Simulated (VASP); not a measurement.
# TbSbO4 (F-43m) in VASP: further runs

Runs on TbSbO4. Level: PBE. Tasks: single point, relaxation of cell and atoms.

Everything below comes from runs of VASP 6.6.1. Logs are shortened: lines on timing, memory, paths and dates and some standing lists are left out, and cuts for length are marked.

### Step 1. The cell of the first run

It takes space group F-43m (No. 216, cubic). Conventional cell: a = 6.704 Å, b = 6.704 Å, c = 6.704 Å, α = 90.00°, β = 90.00°, γ = 90.00°. Tb (site symmetry -43m) has 12 O at 2.78 Å and 4 Sb at 2.90 Å within 3.7 Å. Sb (site symmetry -43m) has 12 O at 2.78 Å and 4 Tb at 2.90 Å within 3.7 Å. Within 3.1 Å of O (site symmetry 3m) lie 6 O at 2.34 to 2.40 Å and 3 Tb at 2.78 Å and 3 Sb at 2.78 Å.

The cell was generated, and may not be a known phase.

### Step 2. Single point, PBE

INCAR

```
PREC = Accurate ; ENCUT = 600
EDIFF = 1E-6 ; ISMEAR = 0
SIGMA = 0.1 ; LREAL = F
LASPH = T ; NELM = 200
ALGO = Normal ; ISIF = 2
LWAVE = F ; LCHARG = F
GGA = PE ; NBANDS = 28
GGA_COMPAT = F ; LMAXMIX = 6
```

KPOINTS

```
Automatic mesh
0
Gamma
  4 4 4
```

POSCAR

```
TbSbO4
1.0
    0.0000000000      3.3521735477      3.3521735477
    3.3521735477      0.0000000000      3.3521735477
    3.3521735477      3.3521735477      0.0000000000
Tb Sb O
1 1 4
Direct
    0.0000000000      0.0000000000      0.0000000000
    0.2500000000      0.2500000000      0.2500000000
    0.6265644121      0.1203067637      0.6265644121
    0.6265644121      0.6265644121      0.1203067637
    0.6265644121      0.6265644121      0.6265644121
    0.1203067637      0.6265644121      0.6265644121
```

Potentials or basis: VASP PAW PBE potentials, release 64 (Tb_3, Sb, O), 4f in core.

Command:

```
$ cat potpaw_PBE.64/Tb_3/POTCAR potpaw_PBE.64/Sb/POTCAR potpaw_PBE.64/O/POTCAR > POTCAR
$ mpirun -np 1 vasp_std > vasp.out
```

OUTCAR:

```text
PREC = Accurate
   ENCUT = 600
   EDIFF = 1E-6
   ISMEAR = 0
   LREAL = F
   LASPH = T
   NELM = 200
   ISIF = 2
   GGA = PE

 ion  position               nearest neighbor table
   1  0.000  0.000  0.000-   3 2.78   4 2.78   6 2.78   5 2.78   5 2.78   5 2.78   3 2.78   3 2.78
                             6 2.78   4 2.78   4 2.78   6 2.78   2 2.90   2 2.90   2 2.90   2 2.90
   2  0.250  0.250  0.250-   3 2.78   6 2.78   4 2.78   6 2.78   3 2.78   4 2.78   5 2.78   5 2.78
                             5 2.78   3 2.78   4 2.78   6 2.78   1 2.90   1 2.90   1 2.90   1 2.90
   3  0.627  0.120  0.627-   1 2.78   1 2.78   1 2.78   2 2.78   2 2.78   2 2.78
   4  0.627  0.627  0.120-   1 2.78   1 2.78   1 2.78   2 2.78   2 2.78   2 2.78
   5  0.627  0.627  0.627-   1 2.78   1 2.78   1 2.78   2 2.78   2 2.78   2 2.78
   6  0.120  0.627  0.627-   1 2.78   1 2.78   1 2.78   2 2.78   2 2.78   2 2.78

  LATTYP: Found a face centered cubic cell.
 ALAT       =     6.7043470954

  Lattice vectors:

 A1 = (   0.0000000000,   3.3521735477,   3.3521735477)
 A2 = (   3.3521735477,   0.0000000000,   3.3521735477)
 A3 = (   3.3521735477,   3.3521735477,   0.0000000000)

Analysis of symmetry for initial positions (statically):
=====================================================================
 Subroutine PRICEL returns:
 Original cell was already a primitive cell.

 Routine SETGRP: Setting up the symmetry group for a
 face centered cubic supercell.

 Subroutine GETGRP returns: Found 24 space group operations
 (whereof 24 operations were pure point group operations)
 out of a pool of 48 trial point group operations.

The static configuration has the point symmetry T_d .

Analysis of symmetry for dynamics (positions and initial velocities):
=====================================================================
 Subroutine PRICEL returns:
 Original cell was already a primitive cell.

 Routine SETGRP: Setting up the symmetry group for a
 face centered cubic supercell.

 Subroutine GETGRP returns: Found 24 space group operations
 (whereof 24 operations were pure point group operations)
 out of a pool of 48 trial point group operations.

The dynamic configuration has the point symmetry T_d .

 Subroutine INISYM returns: Found 24 space group operations
 (whereof 24 operations are pure point group operations),
 and found     1 'primitive' translations

----------------------------------------------------------------------------------------

                                     Primitive cell

  volume of cell :      75.3372

  direct lattice vectors                    reciprocal lattice vectors
     0.000000000  3.352173548  3.352173548    -0.149156955  0.149156955  0.149156955
     3.352173548  0.000000000  3.352173548     0.149156955 -0.149156955  0.149156955
     3.352173548  3.352173548  0.000000000     0.149156955  0.149156955 -0.149156955

  length of vectors
     4.740689295  4.740689295  4.740689295     0.258347425  0.258347425  0.258347425

  position of ions in fractional coordinates (direct lattice)
     0.000000000  0.000000000  0.000000000
     0.250000000  0.250000000  0.250000000
     0.626564412  0.120306764  0.626564412
     0.626564412  0.626564412  0.120306764
     0.626564412  0.626564412  0.626564412
     0.120306764  0.626564412  0.626564412

  ion indices of the primitive-cell ions
   primitive index   ion index
                 1           1
                 2           2
                 3           3
                 4           4
                 5           5
                 6           6

----------------------------------------------------------------------------------------

 KPOINTS: Automatic mesh

Automatic generation of k-mesh.
 Grid dimensions read from file:
 generate k-points for:    4    4    4

 Generating k-lattice:

  Cartesian coordinates                     Fractional coordinates (reciprocal lattice)
    -0.037289239  0.037289239  0.037289239     0.250000000  0.000000000  0.000000000
     0.037289239 -0.037289239  0.037289239     0.000000000  0.250000000  0.000000000
     0.037289239  0.037289239 -0.037289239     0.000000000  0.000000000  0.250000000

  Length of vectors
     0.064586856  0.064586856  0.064586856

  Shift w.r.t. Gamma in fractional coordinates (k-lattice)
     0.000000000  0.000000000  0.000000000

 Subroutine IBZKPT returns following result:
 ===========================================

 Found      8 irreducible k-points:

 Following reciprocal coordinates:
            Coordinates               Weight
  0.000000  0.000000  0.000000      1.000000
  0.250000  0.000000  0.000000      8.000000
  0.500000  0.000000  0.000000      4.000000
  0.250000  0.250000  0.000000      6.000000
  0.500000  0.250000  0.000000     24.000000
 -0.250000  0.250000  0.000000     12.000000
  0.500000  0.500000  0.000000      3.000000
 -0.250000  0.500000  0.250000      6.000000
   k-points           NKPTS =      8   k-points in BZ     NKDIM =      8   number of bands    NBANDS=     28
   number of dos      NEDOS =    301   number of ions     NIONS =      6
   total plane-waves  NPLWV =  64000
   dimension x,y,z NGX =    40 NGY =   40 NGZ =   40
   dimension x,y,z NGXF=    80 NGYF=   80 NGZF=   80
   ions per type =               1   1   4
   NGX,Y,Z   is equivalent  to a cutoff of  14.03, 14.03, 14.03 a.u.
   NGXF,Y,Z  is equivalent  to a cutoff of  28.05, 28.05, 28.05 a.u.
 SYSTEM =  unknown system
   PREC   = accura    normal or accurate (medium, high low for compatibility)
   ISTART =      0    job   : 0-new  1-cont  2-samecut
   ICHARG =      2    charge: 1-file 2-atom 10-const
   ISPIN  =      1    spin polarized calculation?
   LNONCOLLINEAR =      F non collinear calculations
   LSORBIT =      F    spin-orbit coupling
   LASPH  =      T    aspherical Exc in radial PAW
   ENCUT  =  600.0 eV  44.10 Ry    6.64 a.u.   9.47  9.47  9.47*2*pi/ulx,y,z
   NELM   =    200;   NELMIN=  2; NELMDL= -5     # of ELM steps
   EDIFF  = 0.1E-05   stopping-criterion for ELM
   LREAL  =      F    real-space projection
[... 7 lines left out ...]
   TEBEG  =    0.0;   TEEND  =   0.0 temperature during run
   PSTRESS=    0.0 pullay stress
   NELECT =      38.0000    total number of electrons
   NUPDOWN=      -1.0000    fix difference up-down
   EMIN   =  10.00;   EMAX   =-10.00  energy-range for DOS
   EFERMI =   0.00;   METHOD = LEGACY
   ISMEAR =     0;   SIGMA  =   0.10  broadening in eV -4-tet -1-fermi 0-gaus
   EFERMI_NEDOS =   21; number of points for ismear=-14 and -15
   IALGO  =     38    algorithm
   IMIX   =      4    mixing-type and parameters
     AMIX     =   0.40;   BMIX     =  1.00
     AMIX_MAG =   1.60;   BMIX_MAG =  1.00
  volume/ion in A,a.u.               =      12.56        84.73
  Fermi-wavevector in a.u.,A,eV,Ry     =   1.303165  2.462626 23.105958  1.698240
  Thomas-Fermi vector in A             =   2.434185
   LORBIT       =      0    0 simple, 1 ext, 2 COOP (PROOUT), +10 PAW based schemes
   GGA     = PE    functional components
   LHFCALC =     F    Hartree Fock is set to
   AEXX    =    0.0000 exact exchange contribution
   IVDW    =     0    specifies the selected vdW correction
   LEPSILON=     F    determine dielectric tensor
   LRPA    =     F    only Hartree local field effects (RPA)
 non-spin polarized calculation
 Gauss-broadening in eV      SIGMA  =   0.10
  energy-cutoff  :      600.00
  volume of cell :       75.34
 maximum number of plane-waves:      2565
 NGX is ok and might be reduce to    40

 number of electron      37.9999999 magnetization

 Free energy of the ion-electron system (eV)
  ---------------------------------------------------
  ext. energy  EPLUGINS =         0.00000000
  ---------------------------------------------------
  free energy    TOTEN  =       -27.94861092 eV

  energy without entropy =      -27.91645758  energy(sigma->0) =      -27.93253425

 E-fermi :   5.9226     XC(G=0): -11.5514

 val. band max:        5.8689300228   @ k =  -0.2500   0.5000   0.2500
 cond. band min:       5.9248054649   @ k =   0.2500   0.2500   0.0000
 fundamental gap:      0.0558754421
 Fermi energy:         5.9225525951

 k-point     1 :       0.0000    0.0000    0.0000
  band No.  band energies     occupation
      1     -16.8851      2.00000
      2     -16.8851      2.00000
      3     -16.8851      2.00000
      4     -13.2513      2.00000
      5     -10.5076      2.00000
      6     -10.5076      2.00000
[... 20 lines left out ...]
     27      12.3989      0.00000
     28      12.3989      0.00000

 k-point     2 :       0.2500    0.0000    0.0000
  band No.  band energies     occupation
      1     -16.9854      2.00000
      2     -16.8923      2.00000
      3     -16.8923      2.00000
      4     -12.8816      2.00000
      5     -10.8681      2.00000
      6     -10.5271      2.00000
[... 20 lines left out ...]
     27      12.4773      0.00000
     28      12.4773      0.00000

 k-point     3 :       0.5000    0.0000    0.0000
  band No.  band energies     occupation
      1     -17.0764      2.00000
      2     -16.8994      2.00000
      3     -16.8994      2.00000
      4     -12.3400      2.00000
      5     -11.4084      2.00000
      6     -10.5474      2.00000
[... 20 lines left out ...]
     27      12.4807      0.00000
     28      12.4807      0.00000

 k-point     4 :       0.2500    0.2500    0.0000
  band No.  band energies     occupation
      1     -16.9797      2.00000
      2     -16.9113      2.00000
      3     -16.9113      2.00000
      4     -12.7767      2.00000
      5     -10.9927      2.00000
      6     -10.5147      2.00000
[... 20 lines left out ...]
     27      12.4358      0.00000
     28      12.4358      0.00000

 k-point     5 :       0.5000    0.2500    0.0000
  band No.  band energies     occupation
      1     -17.0366      2.00000
      2     -16.9480      2.00000
      3     -16.9187      2.00000
      4     -12.2383      2.00000
      5     -11.4804      2.00000
      6     -10.5791      2.00000
[... 20 lines left out ...]
     27      11.7870      0.00000
     28      12.0669      0.00000

 k-point     6 :      -0.2500    0.2500    0.0000
  band No.  band energies     occupation
      1     -17.0208      2.00000
      2     -16.9528      2.00000
      3     -16.8998      2.00000
      4     -12.4295      2.00000
      5     -11.2729      2.00000
      6     -10.5849      2.00000
[... 20 lines left out ...]
     27      11.7768      0.00000
     28      12.1110      0.00000

 k-point     7 :       0.5000    0.5000    0.0000
  band No.  band energies     occupation
      1     -17.0518      2.00000
      2     -16.9380      2.00000
      3     -16.9380      2.00000
      4     -11.9162      2.00000
      5     -11.8615      2.00000
      6     -10.5161      2.00000
[... 20 lines left out ...]
     27      11.5876      0.00000
     28      11.5876      0.00000

 k-point     8 :      -0.2500    0.5000    0.2500
  band No.  band energies     occupation
      1     -17.0010      2.00000
      2     -16.9891      2.00000
      3     -16.9441      2.00000
      4     -11.8624      2.00000
      5     -11.8234      2.00000
      6     -10.6170      2.00000
[... 20 lines left out ...]
     27      11.0978      0.00000
     28      12.2055      0.00000

------------------------ aborting loop because EDIFF is reached ----------------------------------------

  FORCE on cell =-STRESS in cart. coord.  units (eV):
  Direction    XX          YY          ZZ          XY          YZ          ZX
  --------------------------------------------------------------------------------------
  -------------------------------------------------------------------------------------
  Total       -0.3601521     -0.3601521     -0.3601521     -0.0000000     -0.0000000     -0.0000000
  in kB       -7.6592633     -7.6592633     -7.6592633     -0.0000000     -0.0000000     -0.0000000
  external PRESSURE =      -7.6592633 kB  Pullay stress =       0.0000000 kB

 VOLUME and BASIS-vectors are now :
 -----------------------------------------------------------------------------
  energy-cutoff  :      600.00
  volume of cell :       75.34
      direct lattice vectors                 reciprocal lattice vectors
     0.000000000  3.352173548  3.352173548    -0.149156955  0.149156955  0.149156955
     3.352173548  0.000000000  3.352173548     0.149156955 -0.149156955  0.149156955
     3.352173548  3.352173548  0.000000000     0.149156955  0.149156955 -0.149156955

 POSITION                                       TOTAL-FORCE (eV/Angst)
 -----------------------------------------------------------------------------------
      0.00000      0.00000      0.00000         0.000000      0.000000      0.000000
      1.67609      1.67609      1.67609         0.000000      0.000000      0.000000
      2.50364      4.20071      2.50364        -0.003058      0.003058     -0.003058
      2.50364      2.50364      4.20071        -0.003058     -0.003058      0.003058
      4.20071      4.20071      4.20071         0.003058      0.003058      0.003058
      4.20071      2.50364      2.50364         0.003058     -0.003058     -0.003058
 -----------------------------------------------------------------------------------
    total drift:                                0.000001      0.000001      0.000001

  FREE ENERGIE OF THE ION-ELECTRON SYSTEM (eV)
  ---------------------------------------------------
  free  energy   TOTEN  =       -27.9486109198 eV

  energy  without entropy=      -27.9164575775  energy(sigma->0) =      -27.93253425
```

Run time: 55 s. Hardware: 1 thread of Intel Xeon 8259CL, shared host; peak memory 0.25 GiB.

Results:

* Free energy: -27.9486 eV
* Pressure: -0.8 GPa
* Largest force: 0.005 eV/Å
* Band gap on the k mesh: zero (bands 19 and 20 overlap by 0.53 eV)

Forces in eV/Å, atoms in the order of the input:
```
Tb   0.000  0.000  0.000
Sb   0.000  0.000  0.000
O   -0.003  0.003 -0.003
O   -0.003 -0.003  0.003
O    0.003  0.003  0.003
O    0.003 -0.003 -0.003
```

Levels at points of the mesh, in eV from the Fermi level:
```
           k point  band 15  band 16  band 17  band 18  band 19  band 20  band 21  band 22  band 23  band 24
(0.00, 0.00, 0.00)    -0.51    -0.51    -0.51    -0.24    -0.24    -0.24     0.92     0.92     0.92     5.20
(0.50, 0.00, 0.00)    -2.37    -2.37    -1.75    -0.47     0.20     0.42     0.42     1.03     1.03     4.20
(0.50, 0.50, 0.00)    -2.41    -2.21    -2.21    -1.69     0.29     0.29     0.41     0.41     0.64     4.24
```

Caveat: the k points lie up to 0.41 Å⁻¹ apart, too coarse for converged energies and pressures of a metal; spin-orbit coupling is left out, which moves the levels of the heavy elements; the 4f electrons are frozen in the core, so they carry no moment and show no levels; the run has no spin polarisation.

### Step 3. Single point, PBE

This run uses another cell than the first one, of 16.37 Å³/atom.

INCAR

```
SYSTEM = TbSbO4
PREC = Accurate
ENCUT = 600
EDIFF = 1E-6
ISMEAR = 0
SIGMA = 0.1
LREAL = .False.
LASPH = .True.
NELM = 200
ALGO = Normal
ISIF = 2
LWAVE = .False.
LCHARG = .False.
GGA = PE
NBANDS = 28
GGA_COMPAT = .False.
LMAXMIX = 6
```

KPOINTS

```
regular mesh
0
Gamma
  4 4 4
  0 0 0
```

POSCAR

```
TbSbO4
1.0
    0.0000000000      3.6618844200      3.6618844200
    3.6618844200      0.0000000000      3.6618844200
    3.6618844200      3.6618844200      0.0000000000
Tb Sb O
1 1 4
Direct
    0.0000000000      0.0000000000      0.0000000000
    0.2500000000      0.2500000000      0.2500000000
    0.6248739500      0.1253781600      0.6248739500
    0.6248739500      0.6248739500      0.1253781600
    0.6248739500      0.6248739500      0.6248739500
    0.1253781600      0.6248739500      0.6248739500
```

Potentials or basis: VASP PAW PBE potentials, release 64 (Tb_3, Sb, O), 4f in core.

Command:

```
$ cat potpaw_PBE.64/Tb_3/POTCAR potpaw_PBE.64/Sb/POTCAR potpaw_PBE.64/O/POTCAR > POTCAR
$ mpirun -np 1 vasp_std > vasp.out
```

It took 73 s on 1 thread of Intel Xeon 8259CL, shared host; peak memory 0.26 GiB.

Results (log left out):

* Free energy: -26.3647 eV
* Pressure: -17.2 GPa
* Largest force: 0.242 eV/Å
* Band gap on the k mesh: zero (bands 19 and 20 overlap by 0.41 eV)

Forces on the atoms (eV/Å):
```
Tb   0.000  0.000  0.000
Sb   0.000  0.000  0.000
O   -0.140  0.140 -0.140
O   -0.140 -0.140  0.140
O    0.140  0.140  0.140
O    0.140 -0.140 -0.140
```

Levels at points of the mesh, in eV from the Fermi level:
| k point | band 15 | band 16 | band 17 | band 18 | band 19 | band 20 | band 21 | band 22 | band 23 | band 24 |
| --- | --- | --- | --- | --- | --- | --- | --- | --- | --- | --- |
| (0.00, 0.00, 0.00) | -0.32 | -0.32 | -0.32 | -0.20 | -0.20 | -0.20 | 0.59 | 0.59 | 0.59 | 4.14 |
| (0.50, 0.00, 0.00) | -1.65 | -1.65 | -1.26 | -0.31 | -0.06 | 0.28 | 0.28 | 0.79 | 0.79 | 3.40 |
| (0.50, 0.50, 0.00) | -1.54 | -1.43 | -1.43 | -1.36 | 0.20 | 0.20 | 0.40 | 0.40 | 0.46 | 3.41 |

Caveat: the k points lie up to 0.37 Å⁻¹ apart; spin-orbit coupling is left out, which moves the levels of the heavy elements; the 4f electrons are frozen in the core, so they carry no moment and show no levels; the run has no spin polarisation. Spin polarisation is off, so any magnetic state and its effect on volume and gap are missing.

(Part 1 of 2 ends here.)

The gap in the log of VASP goes by the Fermi energy; the results here count the filled bands.